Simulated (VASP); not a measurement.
# CdBr3 (P-6m2) in VASP: a series of runs, part 3 of 3

VASP 6.6.1. The steps go on from the part before.

## (4) Relaxation of cell and atoms, PBE

Contents of INCAR:

```
SYSTEM = CdBr3
PREC = Accurate
ENCUT = 600
EDIFF = 1E-7
ISMEAR = 0
SIGMA = 0.1
LREAL = .FALSE.
LASPH = .TRUE.
NELM = 60
ALGO = Normal
ISIF = 3
LWAVE = .FALSE.
LCHARG = .FALSE.
GGA = PE
IBRION = 2
NSW = 90
EDIFFG = -0.04
```

Contents of KPOINTS:

```
Automatic mesh
0
G
  3 3 4
  0 0 0
```

Contents of POSCAR:

```
CdBr3
1.0
    5.7894325500      0.0000000000      0.0000000000
   -2.8947162700      5.0137956600      0.0000000000
    0.0000000000      0.0000000000      5.4031429400
Cd Br
1 3
Direct
    0.0000000000      0.0000000000      0.0000000000
    0.1634687700      0.8365312300      0.5000000000
    0.1634687700      0.3269375300      0.5000000000
    0.6730624700      0.8365312300      0.5000000000
```

Potentials or basis: VASP PAW PBE potentials, release 64 (Cd, Br).

Run with:

```console
> cat potpaw_PBE.64/Cd/POTCAR potpaw_PBE.64/Br/POTCAR > POTCAR
> mpirun -np 1 vasp_std > vasp.out
```

OUTCAR:

```text
SYSTEM = CdBr3
   PREC = Accurate
   ENCUT = 600
   EDIFF = 1E-7
   ISMEAR = 0
   LREAL = .FALSE.
   LASPH = .TRUE.
   NELM = 60
   ISIF = 3
   GGA = PE
   IBRION = 2
   NSW = 90
   EDIFFG = -0.04

 ion  position               nearest neighbor table
   1  0.000  0.000  0.000-   3 3.16   3 3.16   4 3.16   4 3.16   2 3.16   2 3.16
   2  0.163  0.837  0.500-   1 3.16   1 3.16
   3  0.163  0.327  0.500-   1 3.16   1 3.16
   4  0.673  0.837  0.500-   1 3.16   1 3.16

  LATTYP: Found a hexagonal cell.
 ALAT       =     5.7894325500
 C/A-ratio  =     0.9332767751

  Lattice vectors:

 A1 = (   5.7894325500,   0.0000000000,   0.0000000000)
 A2 = (  -2.8947162700,   5.0137956600,   0.0000000000)
 A3 = (   0.0000000000,   0.0000000000,   5.4031429400)

Analysis of symmetry for initial positions (statically):
=====================================================================
 Subroutine PRICEL returns:
 Original cell was already a primitive cell.

 Routine SETGRP: Setting up the symmetry group for a
 hexagonal supercell.

 Subroutine GETGRP returns: Found 12 space group operations
 (whereof 12 operations were pure point group operations)
 out of a pool of 24 trial point group operations.

The static configuration has the point symmetry D_3h.

Analysis of symmetry for dynamics (positions and initial velocities):
=====================================================================
 Subroutine PRICEL returns:
 Original cell was already a primitive cell.

 Routine SETGRP: Setting up the symmetry group for a
 hexagonal supercell.

 Subroutine GETGRP returns: Found 12 space group operations
 (whereof 12 operations were pure point group operations)
 out of a pool of 24 trial point group operations.

The dynamic configuration has the point symmetry D_3h.

 Subroutine INISYM returns: Found 12 space group operations
 (whereof 12 operations are pure point group operations),
 and found     1 'primitive' translations

----------------------------------------------------------------------------------------

                                     Primitive cell

  volume of cell :     156.8372

  direct lattice vectors                    reciprocal lattice vectors
     5.789432550  0.000000000  0.000000000     0.172728500  0.099724846  0.000000000
    -2.894716270  5.013795660  0.000000000     0.000000000  0.199449692  0.000000000
     0.000000000  0.000000000  5.403142940     0.000000000  0.000000000  0.185077465

  length of vectors
     5.789432550  5.789432546  5.403142940     0.199449692  0.199449692  0.185077465

  position of ions in fractional coordinates (direct lattice)
     0.000000000  0.000000000  0.000000000
     0.163468770  0.836531230  0.500000000
     0.163468770  0.326937530  0.500000000
     0.673062470  0.836531230  0.500000000

  ion indices of the primitive-cell ions
   primitive index   ion index
                 1           1
                 2           2
                 3           3
                 4           4

----------------------------------------------------------------------------------------

 KPOINTS: Automatic mesh

Automatic generation of k-mesh.
 Grid dimensions read from file:
 generate k-points for:    3    3    4

 Generating k-lattice:

  Cartesian coordinates                     Fractional coordinates (reciprocal lattice)
     0.057576167  0.033241615  0.000000000     0.333333333  0.000000000  0.000000000
     0.000000000  0.066483231  0.000000000     0.000000000  0.333333333  0.000000000
     0.000000000  0.000000000  0.046269366     0.000000000  0.000000000  0.250000000

  Length of vectors
     0.066483231  0.066483231  0.046269366

  Shift w.r.t. Gamma in fractional coordinates (k-lattice)
     0.000000000  0.000000000  0.000000000

 Subroutine IBZKPT returns following result:
 ===========================================

 Found      9 irreducible k-points:

 Following reciprocal coordinates:
            Coordinates               Weight
  0.000000  0.000000  0.000000      1.000000
  0.333333 -0.000000  0.000000      6.000000
  0.333333  0.333333  0.000000      2.000000
  0.000000  0.000000  0.250000      2.000000
  0.333333 -0.000000  0.250000     12.000000
  0.333333  0.333333  0.250000      4.000000
  0.000000  0.000000  0.500000      1.000000
  0.333333 -0.000000  0.500000      6.000000
  0.333333  0.333333  0.500000      2.000000
   k-points           NKPTS =      9   k-points in BZ     NKDIM =      9   number of bands    NBANDS=     20
   number of dos      NEDOS =    301   number of ions     NIONS =      4
   total plane-waves  NPLWV = 110592
   dimension x,y,z NGX =    48 NGY =   48 NGZ =   48
   dimension x,y,z NGXF=    96 NGYF=   96 NGZF=   96
   ions per type =               1   3
   NGX,Y,Z   is equivalent  to a cutoff of  13.78, 13.78, 14.77 a.u.
   NGXF,Y,Z  is equivalent  to a cutoff of  27.57, 27.57, 29.54 a.u.
 SYSTEM =  CdBr3
   PREC   = accura    normal or accurate (medium, high low for compatibility)
   ISTART =      0    job   : 0-new  1-cont  2-samecut
   ICHARG =      2    charge: 1-file 2-atom 10-const
   ISPIN  =      1    spin polarized calculation?
   LNONCOLLINEAR =      F non collinear calculations
   LSORBIT =      F    spin-orbit coupling
   LASPH  =      T    aspherical Exc in radial PAW
   ENCUT  =  600.0 eV  44.10 Ry    6.64 a.u.  11.56 11.56 10.79*2*pi/ulx,y,z
   NELM   =     60;   NELMIN=  2; NELMDL= -5     # of ELM steps
   EDIFF  = 0.1E-06   stopping-criterion for ELM
   LREAL  =      F    real-space projection
   EDIFFG = -.4E-01   stopping-criterion for IOM
   NSW    =     90    number of steps for IOM
   IBRION =      2    ionic relax: 0-MD 1-quasi-New 2-CG
   NFREE  =      1    steps in history (QN), initial steepest desc. (CG)
   ISIF   =      3    stress and relaxation
   ISYM   =      2    0-nonsym 1-usesym 2-fastsym
   POTIM  = 0.5000    time-step for ionic-motion
   TEBEG  =    0.0;   TEEND  =   0.0 temperature during run
   PSTRESS=    0.0 pullay stress
   NELECT =      33.0000    total number of electrons
   NUPDOWN=      -1.0000    fix difference up-down
   EMIN   =  10.00;   EMAX   =-10.00  energy-range for DOS
   EFERMI =   0.00;   METHOD = LEGACY
   ISMEAR =     0;   SIGMA  =   0.10  broadening in eV -4-tet -1-fermi 0-gaus
   EFERMI_NEDOS =   21; number of points for ismear=-14 and -15
   IALGO  =     38    algorithm
   IMIX   =      4    mixing-type and parameters
     AMIX     =   0.40;   BMIX     =  1.00
     AMIX_MAG =   1.60;   BMIX_MAG =  1.00
  volume/ion in A,a.u.               =      39.21       264.60
  Fermi-wavevector in a.u.,A,eV,Ry     =   0.973710  1.840046 12.899845  0.948112
  Thomas-Fermi vector in A             =   2.104112
   LORBIT       =      0    0 simple, 1 ext, 2 COOP (PROOUT), +10 PAW based schemes
   GGA     = PE    functional components
   LHFCALC =     F    Hartree Fock is set to
   AEXX    =    0.0000 exact exchange contribution
   IVDW    =     0    specifies the selected vdW correction
   LEPSILON=     F    determine dielectric tensor
   LRPA    =     F    only Hartree local field effects (RPA)
 conjugate gradient relaxation of ions
 non-spin polarized calculation
 Gauss-broadening in eV      SIGMA  =   0.10
  energy-cutoff  :      600.00
  volume of cell :      156.84
 maximum number of plane-waves:      5246
 NGX is ok and might be reduce to    48

--------------------------------------- Ionic step        1  -------------------------------------------

 number of electron      32.9999999 magnetization

 Free energy of the ion-electron system (eV)
  ---------------------------------------------------
  ext. energy  EPLUGINS =         0.00000000
  ---------------------------------------------------
  free energy    TOTEN  =        -5.17013045 eV

  energy without entropy =       -5.14880219  energy(sigma->0) =       -5.15946632

 E-fermi :   0.0631     XC(G=0):  -7.1202

 val. band max:        0.0532002288   @ k =   0.3333  -0.0000   0.2500
 cond. band min:       0.1700241116   @ k =   0.0000   0.0000   0.0000
 fundamental gap:      0.1168238828
 Fermi energy:         0.0631265799

 k-point     1 :       0.0000    0.0000    0.0000
  band No.  band energies     occupation
      1     -16.3128      2.00000
      2     -14.2508      2.00000
      3     -14.2508      2.00000
      4      -8.1541      2.00000
      5      -8.0782      2.00000
      6      -8.0782      2.00000
[... 303 lines left out ...]
  FREE ENERGIE OF THE ION-ELECTRON SYSTEM (eV)
  ---------------------------------------------------
  free  energy   TOTEN  =        -5.7058515567 eV

  energy  without entropy=       -5.6746617615  energy(sigma->0) =       -5.69025666

[... ionic steps 4 to 12 ...]

--------------------------------------- Ionic step       13  -------------------------------------------

 number of electron      33.0000011 magnetization

------------------------ aborting loop because EDIFF is reached ----------------------------------------
[... 71 lines left out ...]
--------------------------------------- Ionic step       15  -------------------------------------------

 number of electron      33.0000011 magnetization

 Free energy of the ion-electron system (eV)
  ---------------------------------------------------
  ext. energy  EPLUGINS =         0.00000000
  ---------------------------------------------------
  free energy    TOTEN  =        -7.31728491 eV

  energy without entropy =       -7.28621789  energy(sigma->0) =       -7.30175140

 E-fermi :  -1.5882     XC(G=0):  -6.9975

 val. band max:       -1.5975256991   @ k =   0.0000   0.0000   0.5000
 cond. band min:      -1.5840990771   @ k =   0.3333  -0.0000   0.2500
 fundamental gap:      0.0134266220
 Fermi energy:        -1.5882384218

 k-point     1 :       0.0000    0.0000    0.0000
  band No.  band energies     occupation
      1     -15.7690      2.00000
      2     -15.0718      2.00000
      3     -15.0718      2.00000
      4      -9.1180      2.00000
      5      -9.0048      2.00000
      6      -9.0048      2.00000
[... 227 lines left out ...]
  FREE ENERGIE OF THE ION-ELECTRON SYSTEM (eV)
  ---------------------------------------------------
  free  energy   TOTEN  =        -7.3172849077 eV

  energy  without entropy=       -7.2862178945  energy(sigma->0) =       -7.30175140

 reached required accuracy - stopping structural energy minimisation
```

CONTCAR:

```text
CdBr3
   1.00000000000000
     6.9089124555297472    0.0000000007259213   -0.0000000000000000
    -3.4544562211693766    5.9832936960528524   -0.0000000000000000
    -0.0000000000000000    0.0000000000000000    3.8792133653669643
  Cd              Br
     1     3
Direct
     0.0000000000000000    0.0000000000000000    0.0000000000000000
     0.1701352699335295    0.8298647300597140    0.5000000000000000
     0.1701352699319568    0.3402705298722419    0.5000000000000000
     0.6597294701345147    0.8298647300680435    0.5000000000000000

  0.00000000E+00  0.00000000E+00  0.00000000E+00
  0.00000000E+00  0.00000000E+00  0.00000000E+00
  0.00000000E+00  0.00000000E+00  0.00000000E+00
  0.00000000E+00  0.00000000E+00  0.00000000E+00
```

Wall time 5.1 min (1 thread of AMD EPYC 9R45 (Zen 5), shared host); peak memory 0.31 GiB.

Results:

- Free energy: -7.3173 eV
- Relaxed volume: 40.09 Å³/atom
- Relaxed cell: a = 6.909 Å, b = 6.909 Å, c = 3.879 Å, α = 90.00°, β = 90.00°, γ = 120.00°
- Space group after relaxing (to 0.1 Å): P-6m2 (No. 187)
- Energy gained by relaxing: 536.8 meV/atom
- Ionic steps: 15
- Pressure after relaxing: 0.0 GPa
- Largest force after relaxing: 0.028 eV/Å
- Band gap on the k mesh: zero (an odd number of electrons rules out a gap without spin polarisation)

Forces on the atoms (eV/Å):
```
Cd   0.000  0.000  0.000
Br  -0.024  0.014  0.000
Br   0.000 -0.028  0.000
Br   0.024  0.014  0.000
```

Stress tensor (GPa, compression positive):
```
 0.05  0.00  0.00
 0.00  0.05  0.00
 0.00  0.00 -0.10
```

The path:
```tsv
step	energy change (eV)	largest force (eV/Å)	pressure (GPa)	volume (Å³)
1	0.0000	0.7894	1.95	156.84
2	-0.3550	0.0073	-0.17	167.66
3	-0.5357	0.5397	-1.56	179.42
4	-0.7175	0.8930	-3.09	202.60
5	-0.9148	0.9744	-3.33	203.21
6	-1.2035	1.0984	-3.54	202.12
7	-1.5334	1.0421	-3.19	189.60
8	-2.0534	0.4169	0.32	155.09
9	-2.0539	0.4459	0.15	155.95
10	-2.0844	0.3581	0.18	156.24
11	-2.1389	0.0941	0.34	157.02
12	-2.1429	0.0178	0.43	157.29
13	-2.1464	0.0413	-0.01	160.11
14	-2.1464	0.0398	0.00	160.04
15	-2.1472	0.0281	0.00	160.36
```

Final structure:
```
Cd Br
1.0
     6.90891    0.00000    0.00000
    -3.45446    5.98329    0.00000
     0.00000    0.00000    3.87921
Cd Br
1 3
Direct
  0.00000 0.00000 0.00000
  0.17014 0.82986 0.50000
  0.17014 0.34027 0.50000
  0.65973 0.82986 0.50000
```

Caveat: the k points lie up to 0.40 Å⁻¹ apart in the final cell, too coarse for converged energies and pressures of a metal; a cell axis changed by over 15 % at a fixed basis, so the end point is rough; this functional lacks dispersion, which binds layers or chains, so the pressure and a relaxed spacing across them are unreliable; an odd number of electrons without spin polarisation forces a metal; a magnetic or distorted state may lie lower.

## (5) Single point, PBE

This run uses another cell than the first one, of 40.51 Å³/atom.

Contents of INCAR:

```
PREC = Accurate
ENCUT = 520
EDIFF = 1E-6
ISMEAR = 0
SIGMA = 0.1
LREAL = F
LASPH = T
NELM = 80
ALGO = Normal
ISIF = 2
LWAVE = F
LCHARG = F
GGA = PE
NBANDS = 24
```

Contents of KPOINTS:

```
regular mesh
0
Gamma
  12 12 12
```

Contents of POSCAR:

```
CdBr3
1.0
    6.9743507967      0.0000000000      0.0000000000
   -3.4871753983      6.0399649648      0.0000000000
    0.0000000000      0.0000000000      3.8468512833
Cd Br
1 3
Direct
    0.0000000000      0.0000000000      0.0000000000
    0.1690120752      0.8309879248      0.5000000000
    0.1690120752      0.3380241504      0.5000000000
    0.6619758496      0.8309879248      0.5000000000
```

Run with:

```console
> cat potpaw_PBE.64/Cd/POTCAR potpaw_PBE.64/Br/POTCAR > POTCAR
> mpirun -np 1 vasp_std > vasp.out
```

Wall time 4.8 min (1 thread of AMD EPYC 9R45 (Zen 5), shared host); peak memory 0.56 GiB.

The run converged. Its results:

| Property | Result |
| --- | --- |
| Free energy | -7.2822 eV |
| Pressure | 0.1 GPa |
| Largest force | 0.024 eV/Å |
| Band gap on the k mesh | zero (an odd number of electrons rules out a gap without spin polarisation) |

Forces on the atoms (eV/Å):
```
Cd   0.000  0.000  0.000
Br   0.021 -0.012  0.000
Br   0.000  0.024  0.000
Br  -0.021 -0.012  0.000
```

Stress tensor (GPa, compression positive):
```
0.07 0.00 0.00
0.00 0.07 0.00
0.00 0.00 0.16
```

Levels at points of the mesh, in eV from the Fermi level:
```tsv
k point	band 15	band 16	band 17	band 18	band 19	band 20
(0.00, 0.00, 0.00)	-0.11	-0.06	-0.06	2.63	5.77	6.45
(0.50, 0.00, 0.00)	-0.47	-0.24	-0.07	3.49	5.79	6.68
(0.00, 0.00, 0.50)	0.07	0.25	0.25	2.78	6.28	6.28
(0.50, 0.00, 0.50)	-0.97	-0.78	0.21	3.38	6.00	6.93
```

Caveat: this functional lacks dispersion, which binds layers or chains, so the pressure and a relaxed spacing across them are unreliable; an odd number of electrons without spin polarisation forces a metal; a magnetic or distorted state may lie lower.

## (6) Summary

| task | cell | k mesh | cutoff (eV) | gap on the mesh (eV) | pressure (GPa) | largest force (eV/Å) |
| --- | --- | --- | --- | --- | --- | --- |
| single point | a = 5.789, b = 5.789, c = 5.403 Å, angles 90.0, 90.0, 120.0°, 4 atoms, atomic positions A | 3 × 3 × 4 | 520 | none | 2.0 | 0.79 |
| single point | a = 6.890, b = 6.890, c = 3.866 Å, angles 90.0, 90.0, 120.0°, 4 atoms, atomic positions B | 3 × 3 × 4 | 520 | none | 0.3 | 0.02 |
| relaxation of cell and atoms | relaxed from a = 5.789, b = 5.789, c = 5.403 Å, angles 90.0, 90.0, 120.0°, 4 atoms, atomic positions A | 3 × 3 × 4 | 600 | none | 0.0 | 0.03 |
| single point | a = 6.974, b = 6.974, c = 3.847 Å, angles 90.0, 90.0, 120.0°, 4 atoms, atomic positions C | 12 × 12 × 12 | 520 | none | 0.1 | 0.02 |

Alike in all rows: level PBE; potentials or basis VASP PAW PBE potentials, release 64 (Cd, Br); no spin polarisation; smearing gaussian 0.1 eV.

Caveats: some runs use coarse meshes; an odd number of electrons without spin polarisation forces a metal; a magnetic or distorted state may lie lower; this functional lacks dispersion, which binds layers or chains, so the pressure and a relaxed spacing across them are unreliable (at least some runs); a cell axis changed by over 15 % at a fixed basis, so the end point is rough (at least some runs).

Total energies depend on the potentials used, so only differences within one code and one set of settings carry meaning.

The gap in the log of VASP goes by the Fermi energy; the results here count the filled bands.